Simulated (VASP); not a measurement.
# Rb3Ba (Fm-3m) in VASP: single point with PBEsol

Aim: the single point of Rb3Ba with PBEsol.

All numbers are computed with VASP 6.6.1; they aren't measurements. Logs are shortened: lines on timing, memory, paths and dates and some standing lists are left out, and cuts for length are marked.

**1. The cell of the first run**

It takes space group Fm-3m (No. 225, cubic). Conventional cell: a = 11.029 Å, b = 11.029 Å, c = 11.029 Å, α = 90.00°, β = 90.00°, γ = 90.00°.

**2. Single point, PBEsol**

File INCAR:

```
  ALGO = Normal
  EDIFF = 1E-6
  ENCUT = 500
  GGA = PS
  GGA_COMPAT = F
  ISIF = 2
  ISMEAR = 0
  LASPH = T
  LCHARG = F
  LREAL = F
  LWAVE = F
  NBANDS = 26
  NELM = 120
  PREC = Accurate
  SIGMA = 0.1
```

File KPOINTS:

```
k-points
0
Gamma
  4 4 4
```

File POSCAR:

```
Rb3Ba
1.0
    0.0000000000      5.5144300000      5.5144300000
    5.5144300000      0.0000000000      5.5144300000
    5.5144300000      5.5144300000      0.0000000000
Rb Ba
3 1
Direct
    0.2500000000      0.2500000000      0.2500000000
    0.7500000000      0.7500000000      0.7500000000
    0.5000000000      0.5000000000      0.5000000000
    0.0000000000      0.0000000000      0.0000000000
```

Potentials or basis: VASP PAW PBE potentials, release 64 (Rb_sv, Ba_sv).

Launch:

```bash
$ cat potpaw_PBE.64/Rb_sv/POTCAR potpaw_PBE.64/Ba_sv/POTCAR > POTCAR
$ mpirun -np 1 vasp_std > vasp.out
```

OUTCAR:

```text
EDIFF = 1E-6
   ENCUT = 500
   GGA = PS
   ISIF = 2
   ISMEAR = 0
   LASPH = T
   LREAL = F
   NELM = 120
   PREC = Accurate

 ion  position               nearest neighbor table
   1  0.250  0.250  0.250-   4 4.78   4 4.78   4 4.78   3 4.78   4 4.78   3 4.78   3 4.78   3 4.78
                             2 5.51   2 5.51   2 5.51   2 5.51   2 5.51   2 5.51
   2  0.750  0.750  0.750-   3 4.78   3 4.78   3 4.78   3 4.78   4 4.78   4 4.78   4 4.78   4 4.78
                             1 5.51   1 5.51   1 5.51   1 5.51   1 5.51   1 5.51
   3  0.500  0.500  0.500-   1 4.78   1 4.78   1 4.78   1 4.78   2 4.78   2 4.78   2 4.78   2 4.78

   4  0.000  0.000  0.000-   2 4.78   2 4.78   2 4.78   1 4.78   2 4.78   1 4.78   1 4.78   1 4.78

  LATTYP: Found a face centered cubic cell.
 ALAT       =    11.0288600000

  Lattice vectors:

 A1 = (   0.0000000000,   5.5144300000,   5.5144300000)
 A2 = (   5.5144300000,   0.0000000000,   5.5144300000)
 A3 = (   5.5144300000,   5.5144300000,   0.0000000000)

Analysis of symmetry for initial positions (statically):
=====================================================================
 Subroutine PRICEL returns:
 Original cell was already a primitive cell.

 Routine SETGRP: Setting up the symmetry group for a
 face centered cubic supercell.

 Subroutine GETGRP returns: Found 48 space group operations
 (whereof 48 operations were pure point group operations)
 out of a pool of 48 trial point group operations.

The static configuration has the point symmetry O_h .

Analysis of symmetry for dynamics (positions and initial velocities):
=====================================================================
 Subroutine PRICEL returns:
 Original cell was already a primitive cell.

 Routine SETGRP: Setting up the symmetry group for a
 face centered cubic supercell.

 Subroutine GETGRP returns: Found 48 space group operations
 (whereof 48 operations were pure point group operations)
 out of a pool of 48 trial point group operations.

The dynamic configuration has the point symmetry O_h .

 Subroutine INISYM returns: Found 48 space group operations
 (whereof 48 operations are pure point group operations),
 and found     1 'primitive' translations

----------------------------------------------------------------------------------------

                                     Primitive cell

  volume of cell :     335.3759

  direct lattice vectors                    reciprocal lattice vectors
     0.000000000  5.514430000  5.514430000    -0.090671203  0.090671203  0.090671203
     5.514430000  0.000000000  5.514430000     0.090671203 -0.090671203  0.090671203
     5.514430000  5.514430000  0.000000000     0.090671203  0.090671203 -0.090671203

  length of vectors
     7.798581695  7.798581695  7.798581695     0.157047130  0.157047130  0.157047130

  position of ions in fractional coordinates (direct lattice)
     0.250000000  0.250000000  0.250000000
     0.750000000  0.750000000  0.750000000
     0.500000000  0.500000000  0.500000000
     0.000000000  0.000000000  0.000000000

  ion indices of the primitive-cell ions
   primitive index   ion index
                 1           1
                 2           2
                 3           3
                 4           4

----------------------------------------------------------------------------------------

 KPOINTS: k-points

Automatic generation of k-mesh.
 Grid dimensions read from file:
 generate k-points for:    4    4    4

 Generating k-lattice:

  Cartesian coordinates                     Fractional coordinates (reciprocal lattice)
    -0.022667801  0.022667801  0.022667801     0.250000000  0.000000000  0.000000000
     0.022667801 -0.022667801  0.022667801     0.000000000  0.250000000  0.000000000
     0.022667801  0.022667801 -0.022667801     0.000000000  0.000000000  0.250000000

  Length of vectors
     0.039261782  0.039261782  0.039261782

  Shift w.r.t. Gamma in fractional coordinates (k-lattice)
     0.000000000  0.000000000  0.000000000

 Subroutine IBZKPT returns following result:
 ===========================================

 Found      8 irreducible k-points:

 Following reciprocal coordinates:
            Coordinates               Weight
  0.000000  0.000000  0.000000      1.000000
  0.250000  0.000000  0.000000      8.000000
  0.500000  0.000000  0.000000      4.000000
  0.250000  0.250000  0.000000      6.000000
  0.500000  0.250000  0.000000     24.000000
 -0.250000  0.250000  0.000000     12.000000
  0.500000  0.500000  0.000000      3.000000
 -0.250000  0.500000  0.250000      6.000000
   k-points           NKPTS =      8   k-points in BZ     NKDIM =      8   number of bands    NBANDS=     26
   number of dos      NEDOS =    301   number of ions     NIONS =      4
   total plane-waves  NPLWV = 216000
   dimension x,y,z NGX =    60 NGY =   60 NGZ =   60
   dimension x,y,z NGXF=   120 NGYF=  120 NGZF=  120
   ions per type =               3   1
   NGX,Y,Z   is equivalent  to a cutoff of  12.79, 12.79, 12.79 a.u.
   NGXF,Y,Z  is equivalent  to a cutoff of  25.58, 25.58, 25.58 a.u.
 SYSTEM =  unknown system
   PREC   = accura    normal or accurate (medium, high low for compatibility)
   ISTART =      0    job   : 0-new  1-cont  2-samecut
   ICHARG =      2    charge: 1-file 2-atom 10-const
   ISPIN  =      1    spin polarized calculation?
   LNONCOLLINEAR =      F non collinear calculations
   LSORBIT =      F    spin-orbit coupling
   LASPH  =      T    aspherical Exc in radial PAW
   ENCUT  =  500.0 eV  36.75 Ry    6.06 a.u.  14.22 14.22 14.22*2*pi/ulx,y,z
   NELM   =    120;   NELMIN=  2; NELMDL= -5     # of ELM steps
   EDIFF  = 0.1E-05   stopping-criterion for ELM
   LREAL  =      F    real-space projection
   EDIFFG = 0.1E-04   stopping-criterion for IOM
   NSW    =      0    number of steps for IOM
   IBRION =     -1    ionic relax: 0-MD 1-quasi-New 2-CG
   NFREE  =      0    steps in history (QN), initial steepest desc. (CG)
   ISIF   =      2    stress and relaxation
   ISYM   =      2    0-nonsym 1-usesym 2-fastsym
   POTIM  = 0.5000    time-step for ionic-motion
   TEBEG  =    0.0;   TEEND  =   0.0 temperature during run
   PSTRESS=    0.0 pullay stress
   NELECT =      37.0000    total number of electrons
   NUPDOWN=      -1.0000    fix difference up-down
   EMIN   =  10.00;   EMAX   =-10.00  energy-range for DOS
   EFERMI =   0.00;   METHOD = LEGACY
   ISMEAR =     0;   SIGMA  =   0.10  broadening in eV -4-tet -1-fermi 0-gaus
   EFERMI_NEDOS =   21; number of points for ismear=-14 and -15
   IALGO  =     38    algorithm
   IMIX   =      4    mixing-type and parameters
     AMIX     =   0.40;   BMIX     =  1.00
     AMIX_MAG =   1.60;   BMIX_MAG =  1.00
  volume/ion in A,a.u.               =      83.84       565.81
  Fermi-wavevector in a.u.,A,eV,Ry     =   0.785172  1.483760  8.387924  0.616495
  Thomas-Fermi vector in A             =   1.889454
   LORBIT       =      0    0 simple, 1 ext, 2 COOP (PROOUT), +10 PAW based schemes
   GGA     = PS    functional components
   LHFCALC =     F    Hartree Fock is set to
   AEXX    =    0.0000 exact exchange contribution
   IVDW    =     0    specifies the selected vdW correction
   LEPSILON=     F    determine dielectric tensor
   LRPA    =     F    only Hartree local field effects (RPA)
 non-spin polarized calculation
 Gauss-broadening in eV      SIGMA  =   0.10
  energy-cutoff  :      500.00
  volume of cell :      335.38
 maximum number of plane-waves:      8609
 NGX is ok and might be reduce to    60

 number of electron      37.0000000 magnetization

 Free energy of the ion-electron system (eV)
  ---------------------------------------------------
  ext. energy  EPLUGINS =         0.00000000
  ---------------------------------------------------
  free energy    TOTEN  =        -4.59441845 eV

  energy without entropy =       -4.55851861  energy(sigma->0) =       -4.57646853

 E-fermi :   0.2154     XC(G=0):  -5.9773

 val. band max:        0.2064471533   @ k =   0.5000   0.2500   0.0000
 cond. band min:       0.2497924993   @ k =   0.2500   0.0000   0.0000
 fundamental gap:      0.0433453461
 Fermi energy:         0.2153886890

 k-point     1 :       0.0000    0.0000    0.0000
  band No.  band energies     occupation
      1     -29.8856      2.00000
      2     -28.3190      2.00000
      3     -28.2572      2.00000
      4     -28.2564      2.00000
      5     -14.9810      2.00000
      6     -14.9810      2.00000
[... 18 lines left out ...]
     25       1.4871      0.00000
     26       2.8241      0.00000

 k-point     2 :       0.2500    0.0000    0.0000
  band No.  band energies     occupation
      1     -29.8856      2.00000
      2     -28.3189      2.00000
      3     -28.2572      2.00000
      4     -28.2566      2.00000
      5     -14.9811      2.00000
      6     -14.9811      2.00000
[... 18 lines left out ...]
     25       1.4766      0.00000
     26       2.5218      0.00000

 k-point     3 :       0.5000    0.0000    0.0000
  band No.  band energies     occupation
      1     -29.8856      2.00000
      2     -28.3188      2.00000
      3     -28.2570      2.00000
      4     -28.2569      2.00000
      5     -14.9813      2.00000
      6     -14.9812      2.00000
[... 18 lines left out ...]
     25       1.2868      0.00000
     26       1.8850      0.00000

 k-point     4 :       0.2500    0.2500    0.0000
  band No.  band energies     occupation
      1     -29.8856      2.00000
      2     -28.3188      2.00000
      3     -28.2572      2.00000
      4     -28.2566      2.00000
      5     -14.9813      2.00000
      6     -14.9813      2.00000
[... 18 lines left out ...]
     25       1.4387      0.00000
     26       2.7204      0.00000

 k-point     5 :       0.5000    0.2500    0.0000
  band No.  band energies     occupation
      1     -29.8856      2.00000
      2     -28.3187      2.00000
      3     -28.2571      2.00000
      4     -28.2568      2.00000
      5     -14.9814      2.00000
      6     -14.9814      2.00000
[... 18 lines left out ...]
     25       1.4098      0.00000
     26       2.3918      0.00000

 k-point     6 :      -0.2500    0.2500    0.0000
  band No.  band energies     occupation
      1     -29.8856      2.00000
      2     -28.3188      2.00000
      3     -28.2571      2.00000
      4     -28.2568      2.00000
      5     -14.9813      2.00000
      6     -14.9813      2.00000
[... 18 lines left out ...]
     25       1.4651      0.00000
     26       2.2966      0.00000

 k-point     7 :       0.5000    0.5000    0.0000
  band No.  band energies     occupation
      1     -29.8856      2.00000
      2     -28.3187      2.00000
      3     -28.2571      2.00000
      4     -28.2568      2.00000
      5     -14.9815      2.00000
      6     -14.9815      2.00000
[... 18 lines left out ...]
     25       1.2518      0.00000
     26       2.6326      0.00000

 k-point     8 :      -0.2500    0.5000    0.2500
  band No.  band energies     occupation
      1     -29.8856      2.00000
      2     -28.3187      2.00000
      3     -28.2570      2.00000
      4     -28.2570      2.00000
      5     -14.9815      2.00000
      6     -14.9813      2.00000
[... 18 lines left out ...]
     25       1.3926      0.00000
     26       2.5948      0.00000

------------------------ aborting loop because EDIFF is reached ----------------------------------------

  FORCE on cell =-STRESS in cart. coord.  units (eV):
  Direction    XX          YY          ZZ          XY          YZ          ZX
  --------------------------------------------------------------------------------------
  -------------------------------------------------------------------------------------
  Total       -0.4285582     -0.4285582     -0.4285582     -0.0000000     -0.0000000      0.0000000
  in kB       -2.0473333     -2.0473333     -2.0473333     -0.0000000     -0.0000000      0.0000000
  external PRESSURE =      -2.0473333 kB  Pullay stress =       0.0000000 kB

 VOLUME and BASIS-vectors are now :
 -----------------------------------------------------------------------------
  energy-cutoff  :      500.00
  volume of cell :      335.38
      direct lattice vectors                 reciprocal lattice vectors
     0.000000000  5.514430000  5.514430000    -0.090671203  0.090671203  0.090671203
     5.514430000  0.000000000  5.514430000     0.090671203 -0.090671203  0.090671203
     5.514430000  5.514430000  0.000000000     0.090671203  0.090671203 -0.090671203

 POSITION                                       TOTAL-FORCE (eV/Angst)
 -----------------------------------------------------------------------------------
      2.75721      2.75721      2.75721        -0.000000     -0.000000     -0.000000
      8.27164      8.27164      8.27164         0.000000     -0.000000      0.000000
      5.51443      5.51443      5.51443         0.000000      0.000000      0.000000
      0.00000      0.00000      0.00000         0.000000      0.000000      0.000000
 -----------------------------------------------------------------------------------
    total drift:                                0.000000      0.000000     -0.000000

  FREE ENERGIE OF THE ION-ELECTRON SYSTEM (eV)
  ---------------------------------------------------
  free  energy   TOTEN  =        -4.5944184505 eV

  energy  without entropy=       -4.5585186063  energy(sigma->0) =       -4.57646853
```

Wall time 65 s (1 thread of Intel Xeon (Emerald Rapids), shared host); peak memory 0.5 GiB.

Results:

```
Free energy            : -4.5944 eV
Pressure               : -0.2 GPa
Band gap on the k mesh : zero (an odd number of electrons rules out a gap without spin polarisation)
```

Levels at points of the mesh, in eV from the Fermi level:
| k point | band 14 | band 15 | band 16 | band 17 | band 18 | band 19 | band 20 | band 21 | band 22 | band 23 |
| --- | --- | --- | --- | --- | --- | --- | --- | --- | --- | --- |
| (0.00, 0.00, 0.00) | -12.55 | -12.55 | -12.55 | -2.20 | 0.49 | 0.49 | 0.53 | 0.53 | 0.53 | 1.27 |
| (0.50, 0.00, 0.00) | -12.56 | -12.56 | -12.56 | -1.24 | -0.90 | 0.46 | 0.46 | 0.59 | 0.96 | 0.96 |
| (0.50, 0.50, 0.00) | -12.56 | -12.56 | -12.56 | -0.90 | -0.61 | -0.18 | -0.12 | 0.81 | 0.81 | 0.97 |

Caveat: the PAW data sets were made with another functional, which shifts forces and pressure a little; spin-orbit coupling is left out, which moves the levels of the heavy elements.

The gap in the log of VASP goes by the Fermi energy; the results here count the filled bands.